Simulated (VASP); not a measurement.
A run of VASP 6.6.1 is set up as follows.

File POSCAR:

```
AlCr2C
1.0
    2.8228927783      0.0000000000      0.0000000000
   -1.4114463891      2.4446968581      0.0000000000
    0.0000000000      0.0000000000     12.6301547845
Al Cr C
2 4 2
Direct
    0.6666666667      0.3333333333      0.2500000000
    0.3333333333      0.6666666667      0.7500000000
    0.3333333333      0.6666666667      0.4154601237
    0.6666666667      0.3333333333      0.9154601237
    0.6666666667      0.3333333333      0.5845398763
    0.3333333333      0.6666666667      0.0845398763
    0.0000000000      0.0000000000      0.5000000000
    0.0000000000      0.0000000000      0.0000000000
```

INCAR.step1

```
SYSTEM = AlCr2C
PREC = Accurate ; ENCUT = 660
ISMEAR = 0 ; SIGMA = 0.1
LREAL = .FALSE. ; LASPH = .TRUE.
NELM = 120 ; NBANDS = 45
GGA = PE ; ALGO = Normal
EDIFF = 1E-5 ; LWAVE = .TRUE.
LCHARG = .FALSE. ; GGA_COMPAT = .FALSE.
```

File INCAR.step2:

```
SYSTEM = AlCr2C
PREC = Accurate ; ENCUT = 660
EDIFF = 1E-6 ; ISMEAR = 0
SIGMA = 0.1 ; LREAL = .FALSE.
LASPH = .TRUE. ; NELM = 120
ALGO = Normal ; ISIF = 2
LWAVE = .FALSE. ; LCHARG = .TRUE.
METAGGA = R2SCAN ; LMIXTAU = .TRUE.
LELF = .TRUE. ; LVHAR = .TRUE.
NBANDS = 45 ; ISTART = 1
GGA_COMPAT = .FALSE.
```

KPOINTS

```
regular mesh
0
G
  15 15 4
  0 0 0
```

Potentials or basis: VASP PAW PBE potentials, release 64 (Al, Cr_sv, C).

Run with:

```sh
$ cat potpaw_PBE.64/Al/POTCAR potpaw_PBE.64/Cr_sv/POTCAR potpaw_PBE.64/C/POTCAR > POTCAR
$ cp INCAR.step1 INCAR
$ mpirun -np 1 vasp_std > vasp.out
$ cp INCAR.step2 INCAR
$ mpirun -np 1 vasp_std > vasp.out
```

Question: Estimate the pressure.

Answer: -1.2 GPa.

Question: Estimate the band gap on the k mesh.

Answer: Zero (bands 35 and 36 overlap by 0.90 eV).

Question: What does it give for the largest force?

Answer: 0.017 eV/Å.

Stress tensor (GPa, compression positive):
```
-1.18  0.00  0.00
 0.00 -1.18  0.00
 0.00  0.00 -1.30
```

Caveat: the PAW data sets were made with another functional, which shifts forces and pressure a little; the run has no spin polarisation. Spin polarisation is off, so any magnetic state and its effect on volume and gap are missing.

Timing: the r2SCAN single point behind this (8 atoms in its input) took 25 min of wall time on one MPI rank of AMD EPYC 7R13 (Zen 3). The host was shared, so the time is rough.
